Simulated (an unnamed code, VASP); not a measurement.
# AgBr in VASP and in the unnamed code

Contents of INCAR:

```
SYSTEM = AgBr
ALGO = Normal
EDIFF = 1E-6
ENCUT = 500
GGA = CA
GGA_COMPAT = .FALSE.
ISIF = 2
ISMEAR = -1
LASPH = .TRUE.
LCHARG = .FALSE.
LREAL = .FALSE.
LWAVE = .FALSE.
NBANDS = 16
NELM = 120
PREC = Accurate
SIGMA = 0.03
```

Contents of KPOINTS:

```
k-points
0
G
  7 7 7
  0 0 0
```

File POSCAR:

```
AgBr
1.0
    0.0000000000      2.9437710000      2.8860500000
    2.9437710000      0.0000000000      2.8860500000
    2.9437710000      2.9437710000      0.0000000000
Ag Br
1 1
Direct
    0.5000000000      0.5000000000      0.5000000000
    0.0000000000      0.0000000000      0.0000000000
```

Input for the unnamed code:

```yaml
crystal:
  lattice:
    - [0.0, 2.943771, 2.88605]
    - [2.943771, 0.0, 2.88605]
    - [2.943771, 2.943771, 0.0]
  atoms:
    - { symbol: Ag, position: [0.5, 0.5, 0.5] }
    - { symbol: Br, position: [0.0, 0.0, 0.0] }
kpoints:
  mp_grid: { grid: [7, 7, 7] }
  band_path:
    path:
      - [0.0, 0.0, 0.0]
      - [0.0, 0.5, 0.5]
      - [0.25, 0.75, 0.5]
      - [0.0, 0.5, 0.0]
      - [0.0, 0.0, 0.0]
      - [0.5, 0.5, 0.0]
      - [0.38005, 0.61995, 0.0]
      - [-0.38005, 0.38005, 0.0]
      - [0.0, 0.0, 0.0]
    npoints: 5
scf:
  occupations: { method: fermi_dirac, width: 0.03 }
hamiltonian:
  xc: lda
  pseudopotentials: { kind: all_electron, lapw: { basis_error: 0.0005 } }
output:
  forces: true
  stress: true
  eigenvalues: true
```

Change from the starting cell: equal xx and yy strain of +2 %.

Alike in both runs: task single point; functional LDA; k mesh 7 × 7 × 7; occupations fermi-dirac, width 0.03 eV; no spin polarisation.

```csv
,VASP,unnamed code
version,VASP 6.6.1,unnamed code
potentials or method,"VASP PAW LDA potentials, release 64 (Ag, Br), cutoff 500 eV","all-electron LAPW, scalar-relativistic"
```

```tsv
	VASP	unnamed code	unnamed code less VASP
pressure (GPa)	-6.0	-6.1	-0.05
traceless stress, the component that is largest in VASP (GPa)	0.06	0.05	-0.010
```

LDA's correlation is that of Perdew and Zunger in VASP and of Perdew and Wang (1992) in the unnamed code. The unnamed code ran all-electron here, and VASP with PAW potentials.

Run times:

|  | VASP | unnamed code |
| --- | --- | --- |
| wall time | not given | 11 s |
| run on | 1 core | 1 thread |
| processor | Intel Xeon 8259CL | Arm Neoverse V2 |
| launch command | `mpirun -np 1 vasp_std > vasp.out` | `dft run input.yaml --threads 1 --pin off --max-ram 3072MiB --backend cpu --events-out ev --progress --plain --runs-dir out` |

Each run was timed once on a shared host, so it is rough. A run may also have computed things that aren't shown. The unnamed code was a development build.
